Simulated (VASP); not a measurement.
## ScClO: single point with LDA

The system is ScClO.

```
CELL_PARAMETERS angstrom
3.57137 0.00000 0.00000
0.00000 3.57137 0.00000
0.00000 0.00000 7.95613
ATOMIC_POSITIONS crystal
Sc 0.00000 0.50000 0.13456
Sc 0.50000 0.00000 0.86544
Cl 0.00000 0.50000 0.67664
Cl 0.50000 0.00000 0.32336
O 0.50000 0.50000 0.00000
O 0.00000 0.00000 0.00000
```

| Quantity | Value |
| --- | --- |
| Program | VASP 6.6.1 |
| Task | single point |
| Functional | LDA |
| Potentials or basis | VASP PAW LDA potentials, release 64 (Sc_sv, Cl, O) |
| Cutoff | 600 eV |
| k mesh | 4 × 4 × 2 |
| Occupations | gaussian, width 0.01 eV |
| Spin | no spin polarisation |
| Dipole correction | no |
| Further INCAR settings | ALGO = Normal; EDIFF = 1e-06; NBANDS = 33 |

The pressure is -7.3 GPa and the largest force is 0.639 eV/Å. The band gap on the k mesh is 3.78 eV (least direct gap 3.88 eV).

Forces in eV/Å, atoms in the order of the input:
```
Sc   0.000  0.000 -0.639
Sc   0.000  0.000  0.639
Cl   0.000  0.000  0.352
Cl   0.000  0.000 -0.352
O    0.000  0.000  0.000
O    0.000  0.000  0.000
```

Stress tensor (GPa, compression positive):
```
-7.71  0.00  0.00
 0.00 -7.71  0.00
 0.00  0.00 -6.46
```

Levels at points of the mesh, in eV from the valence-band top:
| k point | band 22 | band 23 | band 24 | band 25 | band 26 | band 27 |
| --- | --- | --- | --- | --- | --- | --- |
| (0.00, 0.00, 0.00) | -0.12 | -0.12 | 0.00 | 3.88 | 4.09 | 4.10 |
| (0.50, 0.00, 0.00) | -0.99 | -0.54 | -0.54 | 4.24 | 4.24 | 4.45 |
| (0.50, 0.50, 0.00) | -0.85 | -0.68 | -0.68 | 4.03 | 4.03 | 4.88 |
| (0.00, 0.00, 0.50) | -0.66 | -0.24 | -0.24 | 3.88 | 3.97 | 4.24 |
| (0.50, 0.00, 0.50) | -0.71 | -0.53 | -0.53 | 4.31 | 4.31 | 4.42 |
| (0.50, 0.50, 0.50) | -0.81 | -0.68 | -0.68 | 4.15 | 4.15 | 4.85 |

It took 82 s on 1 thread of Intel(R) Xeon(R) Processor (Emerald Rapids), with other jobs on the host, peak memory 0.21 GiB.

Caveat: the k points lie up to 0.44 Å⁻¹ apart. A k mesh can miss the band edges.
